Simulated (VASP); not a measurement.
# Zn (Fm-3m) in VASP: notebook

The runs below take Zn through single point, relaxation of volume and atoms at fixed shape, with PBEsol.

Program: VASP 6.6.1. These are calculated values, not measurements. Logs are shortened: lines on timing, memory, paths and dates and some standing lists are left out, and cuts for length are marked.

## (1) The cell of the first run

It takes space group Fm-3m (No. 225, cubic). Conventional cell: a = 3.835 Å, b = 3.835 Å, c = 3.835 Å, α = 90.00°, β = 90.00°, γ = 90.00°. Zn (site symmetry m-3m) has 12 Zn at 2.71 Å within 3.6 Å.

This isn't the form of Zn at room conditions, which is hcp.

## (2) Single point, PBEsol

INCAR reads:

```
SYSTEM = Zn
PREC = Accurate
ENCUT = 500
EDIFF = 1E-6
ISMEAR = -1
SIGMA = 0.1
LREAL = .FALSE.
LASPH = .TRUE.
NELM = 120
ALGO = Normal
ISIF = 2
LWAVE = .FALSE.
LCHARG = .FALSE.
GGA = PS
NBANDS = 32
GGA_COMPAT = .FALSE.
```

KPOINTS reads:

```
regular mesh
0
G
  6 6 6
  0 0 0
```

POSCAR reads:

```
Zn
1.0
    3.8349346020      0.0000000000      0.0000000000
    0.0000000000      3.8349346020      0.0000000000
    0.0000000000      0.0000000000      3.8349346020
Zn
4
Direct
    0.0000000000      0.0000000000      0.0000000000
    0.0000000000      0.5000000000      0.5000000000
    0.5000000000      0.0000000000      0.5000000000
    0.5000000000      0.5000000000      0.0000000000
```

Potentials or basis: VASP PAW PBE potentials, release 64 (Zn).

Started as:

```bash
$ cat potpaw_PBE.64/Zn/POTCAR > POTCAR
$ mpirun -np 1 vasp_std > vasp.out
```

OUTCAR:

```text
SYSTEM = Zn
   PREC = Accurate
   ENCUT = 500
   EDIFF = 1E-6
   ISMEAR = -1
   LREAL = .FALSE.
   LASPH = .TRUE.
   NELM = 120
   ISIF = 2
   GGA = PS

 ion  position               nearest neighbor table
   1  0.000  0.000  0.000-   2 2.71   3 2.71   4 2.71   2 2.71   3 2.71   2 2.71   4 2.71   2 2.71
                             3 2.71   4 2.71   3 2.71   4 2.71
   2  0.000  0.500  0.500-   1 2.71   3 2.71   4 2.71   1 2.71   4 2.71   1 2.71   3 2.71   1 2.71
                             3 2.71   4 2.71   4 2.71   3 2.71
   3  0.500  0.000  0.500-   1 2.71   2 2.71   4 2.71   1 2.71   4 2.71   2 2.71   4 2.71   4 2.71
                             1 2.71   2 2.71   1 2.71   2 2.71
   4  0.500  0.500  0.000-   1 2.71   2 2.71   3 2.71   2 2.71   3 2.71   1 2.71   3 2.71   3 2.71
                             1 2.71   2 2.71   2 2.71   1 2.71

  LATTYP: Found a simple cubic cell.
 ALAT       =     3.8349346020

  Lattice vectors:

 A1 = (   3.8349346020,   0.0000000000,   0.0000000000)
 A2 = (   0.0000000000,   3.8349346020,   0.0000000000)
 A3 = (   0.0000000000,   0.0000000000,   3.8349346020)

Analysis of symmetry for initial positions (statically):
=====================================================================
 Subroutine PRICEL returns following result:

  LATTYP: Found a face centered cubic cell.
 ALAT       =     3.8349346020

  Lattice vectors:

 A1 = (   1.9174673010,  -1.9174673010,   0.0000000000)
 A2 = (   1.9174673010,   0.0000000000,   1.9174673010)
 A3 = (   0.0000000000,  -1.9174673010,   1.9174673010)

   4 primitive cells build up your supercell.

 Routine SETGRP: Setting up the symmetry group for a
 simple cubic supercell.

 Subroutine GETGRP returns: Found 48 space group operations
 (whereof 48 operations were pure point group operations)
 out of a pool of 48 trial point group operations.

The static configuration has the point symmetry O_h .

Analysis of symmetry for dynamics (positions and initial velocities):
=====================================================================
 Subroutine PRICEL returns following result:

  LATTYP: Found a face centered cubic cell.
 ALAT       =     3.8349346020

  Lattice vectors:

 A1 = (   1.9174673010,  -1.9174673010,   0.0000000000)
 A2 = (   1.9174673010,   0.0000000000,   1.9174673010)
 A3 = (   0.0000000000,  -1.9174673010,   1.9174673010)

   4 primitive cells build up your supercell.

 Routine SETGRP: Setting up the symmetry group for a
 simple cubic supercell.

 Subroutine GETGRP returns: Found 48 space group operations
 (whereof 48 operations were pure point group operations)
 out of a pool of 48 trial point group operations.

The dynamic configuration has the point symmetry O_h .

 Subroutine INISYM returns: Found 48 space group operations
 (whereof 48 operations are pure point group operations),
 and found     4 'primitive' translations

----------------------------------------------------------------------------------------

                                     Primitive cell

  volume of cell :      14.0998

  direct lattice vectors                    reciprocal lattice vectors
     1.917467301 -1.917467301  0.000000000     0.260760640 -0.260760640 -0.260760640
     1.917467301  0.000000000  1.917467301     0.260760640  0.260760640  0.260760640
     0.000000000 -1.917467301  1.917467301    -0.260760640 -0.260760640  0.260760640

  length of vectors
     2.711708262  2.711708262  2.711708262     0.451650677  0.451650677  0.451650677

  position of ions in fractional coordinates (direct lattice)
     0.000000000  0.000000000  0.000000000

  ion indices of the primitive-cell ions
   primitive index   ion index
                 1           1

----------------------------------------------------------------------------------------

 KPOINTS: regular mesh

Automatic generation of k-mesh.
 Grid dimensions read from file:
 generate k-points for:    6    6    6

 Generating k-lattice:

  Cartesian coordinates                     Fractional coordinates (reciprocal lattice)
     0.043460107  0.000000000  0.000000000     0.166666667  0.000000000  0.000000000
     0.000000000  0.043460107  0.000000000     0.000000000  0.166666667  0.000000000
     0.000000000  0.000000000  0.043460107     0.000000000  0.000000000  0.166666667

  Length of vectors
     0.043460107  0.043460107  0.043460107

  Shift w.r.t. Gamma in fractional coordinates (k-lattice)
     0.000000000  0.000000000  0.000000000

 Subroutine IBZKPT returns following result:
 ===========================================

 Found     20 irreducible k-points:

 Following reciprocal coordinates:
            Coordinates               Weight
  0.000000  0.000000  0.000000      1.000000
  0.166667  0.000000  0.000000      6.000000
  0.333333  0.000000  0.000000      6.000000
  0.500000  0.000000  0.000000      3.000000
  0.166667  0.166667  0.000000     12.000000
  0.333333  0.166667  0.000000     24.000000
[... 12 lines left out ...]
  0.500000  0.500000  0.333333      6.000000
  0.500000  0.500000  0.500000      1.000000
   k-points           NKPTS =     20   k-points in BZ     NKDIM =     20   number of bands    NBANDS=     32
   number of dos      NEDOS =    301   number of ions     NIONS =      4
   total plane-waves  NPLWV =  21952
   dimension x,y,z NGX =    28 NGY =   28 NGZ =   28
   dimension x,y,z NGXF=    56 NGYF=   56 NGZF=   56
   ions per type =               4
   NGX,Y,Z   is equivalent  to a cutoff of  12.14, 12.14, 12.14 a.u.
   NGXF,Y,Z  is equivalent  to a cutoff of  24.28, 24.28, 24.28 a.u.
 SYSTEM =  Zn
   PREC   = accura    normal or accurate (medium, high low for compatibility)
   ISTART =      0    job   : 0-new  1-cont  2-samecut
   ICHARG =      2    charge: 1-file 2-atom 10-const
   ISPIN  =      1    spin polarized calculation?
   LNONCOLLINEAR =      F non collinear calculations
   LSORBIT =      F    spin-orbit coupling
   LASPH  =      T    aspherical Exc in radial PAW
   ENCUT  =  500.0 eV  36.75 Ry    6.06 a.u.   6.99  6.99  6.99*2*pi/ulx,y,z
   NELM   =    120;   NELMIN=  2; NELMDL= -5     # of ELM steps
   EDIFF  = 0.1E-05   stopping-criterion for ELM
   LREAL  =      F    real-space projection
   EDIFFG = 0.1E-04   stopping-criterion for IOM
   NSW    =      0    number of steps for IOM
   IBRION =     -1    ionic relax: 0-MD 1-quasi-New 2-CG
   NFREE  =      0    steps in history (QN), initial steepest desc. (CG)
   ISIF   =      2    stress and relaxation
   ISYM   =      2    0-nonsym 1-usesym 2-fastsym
   POTIM  = 0.5000    time-step for ionic-motion
   TEBEG  =    0.0;   TEEND  =   0.0 temperature during run
   PSTRESS=    0.0 pullay stress
   NELECT =      48.0000    total number of electrons
   NUPDOWN=      -1.0000    fix difference up-down
   EMIN   =  10.00;   EMAX   =-10.00  energy-range for DOS
   EFERMI =   0.00;   METHOD = LEGACY
   ISMEAR =    -1;   SIGMA  =   0.10  broadening in eV -4-tet -1-fermi 0-gaus
   EFERMI_NEDOS =   21; number of points for ismear=-14 and -15
   IALGO  =     38    algorithm
   IMIX   =      4    mixing-type and parameters
     AMIX     =   0.40;   BMIX     =  1.00
     AMIX_MAG =   1.60;   BMIX_MAG =  1.00
  volume/ion in A,a.u.               =      14.10        95.15
  Fermi-wavevector in a.u.,A,eV,Ry     =   1.551424  2.931767 32.748103  2.406918
  Thomas-Fermi vector in A             =   2.655946
   LORBIT       =      0    0 simple, 1 ext, 2 COOP (PROOUT), +10 PAW based schemes
   GGA     = PS    functional components
   LHFCALC =     F    Hartree Fock is set to
   AEXX    =    0.0000 exact exchange contribution
   IVDW    =     0    specifies the selected vdW correction
   LEPSILON=     F    determine dielectric tensor
   LRPA    =     F    only Hartree local field effects (RPA)
 non-spin polarized calculation
  energy-cutoff  :      500.00
  volume of cell :       56.40
 maximum number of plane-waves:      1472
 NGX is ok and might be reduce to    28

 number of electron      47.9999883 magnetization

 Free energy of the ion-electron system (eV)
  ---------------------------------------------------
  ext. energy  EPLUGINS =         0.00000000
  ---------------------------------------------------
  free energy    TOTEN  =        -6.22297226 eV

  energy without entropy =       -6.16666941  energy(sigma->0) =       -6.19482083

 E-fermi :   3.4153     XC(G=0): -12.1167

 val. band max:        3.3496895751   @ k =   0.5000   0.1667   0.1667
 cond. band min:       3.4997328361   @ k =   0.5000   0.5000   0.3333
 fundamental gap:      0.1500432611
 Fermi energy:         3.4153238894

 k-point     1 :       0.0000    0.0000    0.0000
  band No.  band energies     occupation
      1      -7.5255      2.00000
      2      -5.1671      2.00000
      3      -5.1671      2.00000
      4      -5.1671      2.00000
      5      -5.0626      2.00000
      6      -5.0626      2.00000
[... 24 lines left out ...]
     31      12.2265      0.00000
     32      12.2265      0.00000

 k-point     2 :       0.1667    0.0000    0.0000
  band No.  band energies     occupation
      1      -7.2322      2.00000
      2      -5.1205      2.00000
      3      -5.0839      2.00000
      4      -5.0839      2.00000
      5      -5.0156      2.00000
      6      -4.9972      2.00000
[... 24 lines left out ...]
     31      10.8944      0.00000
     32      12.6072      0.00000

 k-point     3 :       0.3333    0.0000    0.0000
  band No.  band energies     occupation
      1      -6.3914      2.00000
      2      -5.0419      2.00000
      3      -4.8894      2.00000
      4      -4.8894      2.00000
      5      -4.8868      2.00000
      6      -4.8016      2.00000
[... 24 lines left out ...]
     31      12.1820      0.00000
     32      13.7154      0.00000

 k-point     4 :       0.5000    0.0000    0.0000
  band No.  band energies     occupation
      1      -5.3319      2.00000
      2      -5.3319      2.00000
      3      -4.7676      2.00000
      4      -4.7676      2.00000
      5      -4.7099      2.00000
      6      -4.7099      2.00000
[... 514 lines left out ...]
     31      15.6876      0.00000
     32      15.6876      0.00000

 k-point    19 :       0.5000    0.5000    0.3333
  band No.  band energies     occupation
      1      -5.1463      2.00000
      2      -5.1463      2.00000
      3      -5.1463      2.00000
      4      -5.1463      2.00000
      5      -4.3785      2.00000
      6      -4.3785      2.00000
[... 24 lines left out ...]
     31      16.8026      0.00000
     32      16.8026      0.00000

 k-point    20 :       0.5000    0.5000    0.5000
  band No.  band energies     occupation
      1      -5.2247      2.00000
      2      -5.2247      2.00000
      3      -5.2247      2.00000
      4      -5.2247      2.00000
      5      -4.3590      2.00000
      6      -4.3590      2.00000
[... 24 lines left out ...]
     31      19.5437      0.00000
     32      19.5437      0.00000

------------------------ aborting loop because EDIFF is reached ----------------------------------------

  FORCE on cell =-STRESS in cart. coord.  units (eV):
  Direction    XX          YY          ZZ          XY          YZ          ZX
  --------------------------------------------------------------------------------------
  -------------------------------------------------------------------------------------
  Total        0.1719355      0.1719355      0.1719355     -0.0000000      0.0000000     -0.0000000
  in kB        4.8843001      4.8843001      4.8843001     -0.0000000      0.0000000     -0.0000000
  external PRESSURE =       4.8843001 kB  Pullay stress =       0.0000000 kB

 VOLUME and BASIS-vectors are now :
 -----------------------------------------------------------------------------
  energy-cutoff  :      500.00
  volume of cell :       56.40
      direct lattice vectors                 reciprocal lattice vectors
     3.834934602  0.000000000  0.000000000     0.260760640  0.000000000  0.000000000
     0.000000000  3.834934602  0.000000000     0.000000000  0.260760640  0.000000000
     0.000000000  0.000000000  3.834934602     0.000000000  0.000000000  0.260760640

 POSITION                                       TOTAL-FORCE (eV/Angst)
 -----------------------------------------------------------------------------------
      0.00000      0.00000      0.00000        -0.000000      0.000000      0.000000
      0.00000      1.91747      1.91747         0.000000     -0.000000     -0.000000
      1.91747      0.00000      1.91747         0.000000     -0.000000      0.000000
      1.91747      1.91747      0.00000         0.000000      0.000000     -0.000000
 -----------------------------------------------------------------------------------
    total drift:                                0.000000      0.000000      0.000000

  FREE ENERGIE OF THE ION-ELECTRON SYSTEM (eV)
  ---------------------------------------------------
  free  energy   TOTEN  =        -6.2229722577 eV

  energy  without entropy=       -6.1666694093  energy(sigma->0) =       -6.19482083
```

Wall time 18 s (1 thread of Intel Xeon 8481C, shared host); peak memory 0.16 GiB.

Results:

- Free energy: -6.2230 eV
- Pressure: 0.5 GPa
- Band gap on the k mesh: zero (bands 24 and 25 overlap by 3.55 eV)

Caveat: the PAW data sets were made with another functional, which shifts forces and pressure a little.

## (3) Relaxation of volume and atoms at fixed shape, PBEsol

This run uses another cell than the first one, of 15.29 Å³/atom.

INCAR reads:

```
SYSTEM = Zn
PREC = Accurate
ENCUT = 500
EDIFF = 1E-7
ISMEAR = -1
SIGMA = 0.1
LREAL = .False.
LASPH = .True.
NELM = 120
ALGO = Normal
ISIF = 8
LWAVE = .False.
LCHARG = .False.
GGA = PS
IBRION = 2
NSW = 60
EDIFFG = -0.02
GGA_COMPAT = .False.
NELMIN = 4
```

KPOINTS reads:

```
regular mesh
0
Gamma
  6 6 6
  0 0 0
```

POSCAR reads:

```
Zn
1.0
    3.9400000000      0.0000000000      0.0000000000
    0.0000000000      3.9400000000      0.0000000000
    0.0000000000      0.0000000000      3.9400000000
Zn
4
Direct
    0.0000000000      0.0000000000      0.0000000000
    0.0000000000      0.5000000000      0.5000000000
    0.5000000000      0.0000000000      0.5000000000
    0.5000000000      0.5000000000      0.0000000000
```

Potentials or basis: VASP PAW PBE potentials, release 64 (Zn).

Started as:

```bash
$ cat potpaw_PBE.64/Zn/POTCAR > POTCAR
$ mpirun -np 1 vasp_std > vasp.out
```

It took 40 s on 1 thread of Intel Xeon (Emerald Rapids), shared host; peak memory 0.18 GiB.

The run converged. Its results:

```
Free energy                           : -6.2236 eV
Relaxed volume                        : 14.21 Å³/atom
Relaxed cell                          : a = 3.845 Å, b = 3.845 Å, c = 3.845 Å, α = 90.00°, β = 90.00°, γ = 90.00°
Space group after relaxing (to 0.1 Å) : Fm-3m (No. 225)
Energy gained by relaxing             : 19.7 meV/atom
Ionic steps                           : 2
Pressure after relaxing               : -0.2 GPa
```

Step by step:
```
step  energy change (eV)  largest force (eV/Å)  pressure (GPa)  volume (Å³)
   1              0.0000                0.0000           -5.24        61.16
   2             -0.0789                0.0000           -0.21        56.84
```

Final structure:
```
CELL_PARAMETERS angstrom
3.84497 0.00000 0.00000
0.00000 3.84497 0.00000
0.00000 0.00000 3.84497
ATOMIC_POSITIONS crystal
Zn 0.00000 0.00000 0.00000
Zn 0.00000 0.50000 0.50000
Zn 0.50000 0.00000 0.50000
Zn 0.50000 0.50000 0.00000
```

Levels at points of the mesh, in eV from the Fermi level:
| k point | band 20 | band 21 | band 22 | band 23 | band 24 | band 25 | band 26 | band 27 | band 28 |
| --- | --- | --- | --- | --- | --- | --- | --- | --- | --- |
| (0.00, 0.00, 0.00) | -6.91 | -6.91 | -1.15 | -1.15 | -1.15 | 2.00 | 2.00 | 2.00 | 8.77 |
| (0.50, 0.00, 0.00) | -7.16 | -6.91 | -6.91 | 2.31 | 2.31 | 2.31 | 2.31 | 3.52 | 3.52 |
| (0.50, 0.50, 0.00) | -7.29 | -4.70 | -4.70 | -4.70 | -4.70 | 5.29 | 5.29 | 5.29 | 5.29 |
| (0.50, 0.50, 0.50) | -6.99 | -3.17 | -3.17 | -3.17 | -3.17 | -1.24 | -1.24 | -1.24 | -1.24 |

Caveat: the highest band is partly filled, so the run has too few bands; the PAW data sets were made with another functional, which shifts forces and pressure a little.

The gap in the log of VASP goes by the Fermi energy; the results here count the filled bands.